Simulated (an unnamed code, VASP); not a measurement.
# One calculation of Lu, two programs

```
Lu
1.0
    -1.95411    1.95411    1.95411
     1.95411   -1.95411    1.95411
     1.95411    1.95411   -1.95411
Lu
1
Direct
  0.98272 0.99995 0.02632
```

Alike in both runs: task single point; functional r2SCAN; k mesh 7 × 7 × 7; occupations fermi-dirac, width 0.1 eV; no spin polarisation.

|  | VASP | unnamed code |
| --- | --- | --- |
| version | VASP 6.6.1 | unnamed code |
| potentials or method | VASP PAW PBE potentials, release 64 (Lu), cutoff 520 eV | plane waves, PAW |
| valence electrons in the cell | 25 | 25 |

|  | VASP | unnamed code | unnamed code less VASP |
| --- | --- | --- | --- |
| pressure (GPa) | -0.1 | -0.3 | -0.25 |

VASP's potentials were made for PBE, not for r2SCAN. With one functional, cell and mesh, what is left measures potentials, basis and numerics.

Neither program's run includes spin-orbit coupling.
